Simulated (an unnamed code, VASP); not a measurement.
# One calculation of BiSb4, two programs

```
CELL_PARAMETERS angstrom
4.42281 0.00000 0.00000
0.00000 4.42281 0.00000
0.00000 0.00000 8.26002
ATOMIC_POSITIONS crystal
Sb 0.00000 0.50000 0.69309
Sb 0.50000 0.00000 0.69309
Sb 0.00000 0.50000 0.30691
Sb 0.50000 0.00000 0.30691
Bi 0.00000 0.00000 0.00000
```

Alike in both runs: functional PBE; k mesh 8 × 8 × 4; occupations gaussian, width 0.1 eV; no spin polarisation.

The unnamed code relaxed the structure, and its values are those at the end. VASP's run is a single point on that final structure, the one shown.

|  | VASP | unnamed code |
| --- | --- | --- |
| version | VASP 6.6.1 | unnamed code |
| potentials or method | VASP PAW PBE potentials, release 64 (Sb, Bi_d) | scalar-relativistic, plane waves, PAW |
| plane-wave cutoff (eV) | 520 | 420 |
| valence electrons in the cell | 35 | 75 |

|  | VASP | unnamed code | unnamed code less VASP |
| --- | --- | --- | --- |
| gap on the k mesh at the Fermi level (eV) | none | none | - |
| pressure (GPa) | 0.0 | 0.0 | +0.05 |

A gap of «none» marks a metal or a gap that the smearing closes. VASP's potentials hold 35 valence electrons a cell and the unnamed code's 75, so a difference there can come from the potentials and not from the codes.

Spin-orbit coupling is off throughout.

How long it took:

- unnamed code: 73 s of wall time on 1 thread of an Arm Neoverse V2, started by `dft run input.yaml --threads 1 --pin off --max-ram 2560MiB --backend cpu --events-out ev --progress --plain --runs-dir out`.

Each run was timed once on a shared host, so it is rough. The unnamed code's time covers its whole relaxation, of 4 steps. The unnamed code was a development build.
